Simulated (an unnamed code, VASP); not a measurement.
**Two plane-wave programs on Be3Bi**

```
Be Bi
1.0
     7.37636    0.00000    0.00000
    -3.68818    6.38812    0.00000
     0.00000    0.00000    4.86951
Be Bi
6 2
Direct
  0.50000 0.00000 0.21274
  0.00000 0.50000 0.21274
  0.50000 0.50000 0.21274
  0.50000 0.00000 0.78726
  0.00000 0.50000 0.78726
  0.50000 0.50000 0.78726
  0.66667 0.33333 0.50000
  0.33333 0.66667 0.50000
```

Alike in both runs: functional PBE; k mesh 6 × 6 × 8; occupations gaussian, width 0.1 eV; no spin polarisation.

The unnamed code relaxed the structure, and its values are those at the end. VASP's run is a single point on that final structure, the one shown.

|  | VASP | unnamed code |
| --- | --- | --- |
| version | VASP 6.6.1 | unnamed code |
| potentials or method | VASP PAW PBE potentials, release 64 (Be, Bi_d) | scalar-relativistic, plane waves, PAW |
| plane-wave cutoff (eV) | 600 | 420 |
| valence electrons in the cell | 42 | 42 |

```csv
,VASP,unnamed code,unnamed code less VASP
gap on the k mesh at the Fermi level (eV),none,none,-
pressure (GPa),0.0,0.0,0.00
```

A gap of «none» marks a metal or a gap that the smearing closes.

Neither program's run includes spin-orbit coupling.

How long it took:

- unnamed code: 165 s of wall time on 1 thread of an Intel Xeon Platinum 8259CL (Skylake/Cascade Lake), started by `dft run input.yaml --threads 1 --pin off --max-ram 2560MiB --backend cpu --events-out ev --progress --plain --runs-dir out`.

Each time is that of a single run on a shared host, so it is rough. The unnamed code's time covers its whole relaxation, of 7 steps. The unnamed code was a development build.
